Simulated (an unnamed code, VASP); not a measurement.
One calculation of HfO2, two programs

```xyz
3
Lattice="3.0700 0.0000 0.0000 -1.5350 2.6587 0.0000 0.0000 0.0000 32.0000" Properties=species:S:1:pos:R:3 pbc="T T T"
Hf    0.0000    0.0000   16.0000
O     0.0000    1.7725   16.9060
O     1.5350    0.8862   15.0940
```

Alike in both runs: task single point; functional PBE; dispersion D3(BJ); k mesh 9 × 9 × 1; occupations gaussian, width 0.02 eV; no spin polarisation.

```csv
,VASP,unnamed code
version,VASP 6.6.1,unnamed code
potentials or method,"VASP PAW PBE potentials, release 64 (Hf_pv, O), cutoff 520 eV","scalar-relativistic, plane waves, PAW"
valence electrons in the cell,22,38
```

The unnamed code gave:

* gap on the k mesh at the Fermi level (eV): 5.64
* least direct gap on the mesh (eV): 5.88
* rms of the force components (eV/Å): 1.582

Problem. Estimate VASP's values.

Solution. gap on the k mesh at the Fermi level (eV): 5.71; least direct gap on the mesh (eV): 5.93; rms of the force components (eV/Å): 1.465.

Atom by atom the forces differ by 0.117 eV/Å (rms over components). VASP's potentials hold 22 valence electrons a cell and the unnamed code's 38, so a difference there can come from the potentials and not from the codes.

Spin-orbit coupling is off throughout.

Cost of the runs:

|  | VASP | unnamed code |
| --- | --- | --- |
| wall time | not given | 5.4 s |
| run on | 1 core | 1 thread |
| processor | Intel Xeon 6975P-C (Granite Rapids) | Arm Neoverse V2 |
| launch command | `mpirun -np 1 vasp_std > vasp.out` | `dft run input.yaml --threads 1 --pin off --max-ram 3072MiB --backend cpu --events-out ev --progress --plain --runs-dir out` |

Each run was timed once on a host shared with other jobs, which can slow it. A time includes anything else that the run computed. The unnamed code was a development build. These times show the scale of the cost.
